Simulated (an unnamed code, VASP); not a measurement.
# InSb: VASP beside the unnamed code

```
In Sb
1.0
     0.00820    3.27951    3.27951
     3.27951    0.00820    3.27951
     3.28771    3.28771    0.00000
In Sb
1 1
Cartesian
  0.0000 0.0000 0.0029
  1.6439 1.6439 1.6368
```

Change from the starting cell: shear_xy strain +0.5%.

Alike in both runs: task single point; functional HSE06; k mesh 4 × 4 × 4; occupations fermi-dirac, width 0.02 eV; no spin polarisation.

|  | VASP | unnamed code |
| --- | --- | --- |
| version | VASP 6.6.1 | unnamed code |
| potentials or method | VASP PAW PBE potentials, release 64 (In_d, Sb_d_GW) | plane waves, PAW |
| plane-wave cutoff (eV) | 400 | 420 |
| valence electrons in the cell | 28 | 28 |

```tsv
	VASP	unnamed code	unnamed code less VASP
rms of the force components (eV/Å)	0.005	0.004	-0.0001
```

Atom by atom the forces differ by 0.000 eV/Å (rms over components). The unnamed code's warnings: stress exchange threshold loose, stress scf threshold loose.

Spin-orbit coupling is off throughout.

How long it took:

|  | VASP | unnamed code |
| --- | --- | --- |
| wall time | not given | 94 s |
| run on | 1 core | 2 threads |
| processor | Intel Xeon 6975P-C (Granite Rapids) | Arm Neoverse N1 |
| launch command | `mpirun -np 1 vasp_std > vasp.out` | `dft run input.yaml --threads 2 --pin off --max-ram 2211MiB --backend cpu --events-out ev --progress --plain --runs-dir out` |

Each time is that of a single run on a shared host, so it is rough. A time includes anything else that the run computed. The unnamed code was a development build. These times show the scale of the cost.
